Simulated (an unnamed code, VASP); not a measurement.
# Two plane-wave programs on RbSr4O2

```xyz
7
Lattice="6.9451 0.0000 0.0000 -3.4725 6.0146 0.0000 0.0000 0.0000 7.5256" Properties=species:S:1:pos:R:3 pbc="T T T"
Rb    0.0000    0.0000    3.7628
Sr    0.0000    4.0097    0.0000
Sr    3.4725    2.0049    0.0000
Sr    0.0000    4.0097    3.7628
Sr    3.4725    2.0049    3.7628
O     0.0000    0.0000    6.8443
O     0.0000    0.0000    0.6813
```

Alike in both runs: functional PBE; k mesh 6 × 6 × 6; occupations gaussian, width 0.1 eV; no spin polarisation.

The unnamed code relaxed the structure, and its values are those at the end. VASP's run is a single point on that final structure, the one shown.

|  | VASP | unnamed code |
| --- | --- | --- |
| version | VASP 6.6.1 | unnamed code |
| potentials or method | VASP PAW PBE potentials, release 64 (Rb_sv, Sr_sv, O) | scalar-relativistic, plane waves, PAW |
| plane-wave cutoff (eV) | 520 | 420 |
| valence electrons in the cell | 61 | 61 |

The unnamed code gave:

| Quantity | Value |
| --- | --- |
| gap on the k mesh at the Fermi level (eV) | none |
| pressure (GPa) | 0.0 |
| rms of the force components (eV/Å) | 0.000 |

Estimate VASP's values.

gap on the k mesh at the Fermi level (eV): none; pressure (GPa): 0.1; rms of the force components (eV/Å): 0.114.

A gap of «none» marks a metal or a gap that the smearing closes.

How long it took:

- unnamed code: 138 s of wall time on 1 thread of an Intel Xeon at 2.7 GHz, started by `dft run input.yaml --threads 1 --pin off --max-ram 2560MiB --backend cpu --events-out ev --progress --plain --runs-dir out`.

Each time is that of a single run on a shared host, so it is rough. The unnamed code's time covers its whole relaxation, of 6 steps. The unnamed code was a development build.
